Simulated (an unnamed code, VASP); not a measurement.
# YN in VASP and in the unnamed code

Contents of INCAR:

```
SYSTEM = YN
PREC     = Accurate       ! precision mode
ENCUT    = 600            ! plane-wave cutoff, eV
EDIFF    = 1E-6           ! SCF threshold, eV
ISMEAR   = 0              ! smearing method
SIGMA    = 0.013000000000000001 ! smearing width, eV
LREAL    = .FALSE.        ! projectors in reciprocal space
LASPH    = .TRUE.         ! aspherical terms in the spheres
NELM     = 120            ! most SCF steps
ALGO     = Normal         ! electronic algorithm
ISIF     = 2              ! what is computed and relaxed
LWAVE    = .FALSE.        ! write WAVECAR
LCHARG   = .FALSE.        ! write CHGCAR
GGA      = PE             ! functional
NBANDS   = 15             ! bands
GGA_COMPAT= .FALSE.
```

KPOINTS

```
regular mesh
0
G
  9 9 9
  0 0 0
```

Contents of POSCAR:

```
YN
1.0
    0.0000000000      2.4385000000      2.4385000000
    2.4385000000      0.0000000000      2.4385000000
    2.4385000000      2.4385000000      0.0000000000
Y N
1 1
Direct
    0.0000000000      0.0000000000      0.0000000000
    0.5000000000      0.5000000000      0.5000000000
```

File input.yaml:

```yaml
crystal:
  lattice:
    - [0.0, 2.4385, 2.4385]
    - [2.4385, 0.0, 2.4385]
    - [2.4385, 2.4385, 0.0]
  atoms:
    - { symbol: "Y", position: [0.0, 0.0, 0.0] }
    - { symbol: "N", position: [0.5, 0.5, 0.5] }
hamiltonian:
  xc: pbe
  pseudopotentials: { kind: paw }
kpoints:
  mp_grid: { grid: [9, 9, 9] }
scf:
  occupations: { method: gaussian, width: 0.013 }
output:
  forces: true
  stress: true
  eigenvalues: true
  write_density: true
  write_potential: true
  elf: true
  volumetric_format: npy
```

Alike in both runs: task single point; functional PBE; k mesh 9 × 9 × 9; occupations gaussian, width 0.013 eV; no spin polarisation.

|  | VASP | unnamed code |
| --- | --- | --- |
| version | VASP 6.6.1 | unnamed code |
| potentials or method | VASP PAW PBE potentials, release 64 (Y_sv, N) | unnamed-code PAW |
| plane-wave cutoff (eV) | 600 | 420 |
| valence electrons in the cell | 16 | 16 |

|  | VASP | unnamed code | unnamed code less VASP |
| --- | --- | --- | --- |
| gap on the k mesh at the Fermi level (eV) | 0.23 | 0.24 | +0.003 |
| least direct gap on the mesh (eV) | 0.64 | 0.64 | +0.004 |
| pressure (GPa) | 2.7 | 3.0 | +0.26 |

The functional is the same, so the differences come from potentials, cutoffs and numerics.

Noted on the unnamed code's run: odd divisions of the mesh miss points on the zone boundary, where band edges often lie, so the gap on the mesh can be too wide.

Time and hardware:

|  | VASP | unnamed code |
| --- | --- | --- |
| wall time | not given | 0.55 s |
| run on | 1 core | 2 threads |
| processor | Intel Xeon 6975P-C (Granite Rapids) | Arm Neoverse V2 |
| launch command | `mpirun -np 1 vasp_std > vasp.out` | `dft run input.yaml --threads 2 --pin off --max-ram 5632MiB --backend cpu --events-out ev --progress --plain --runs-dir out` |

Each run was timed once on a host shared with other jobs, which can slow it. A time includes anything else that the run computed. The unnamed code was a development build. These times show the scale of the cost.
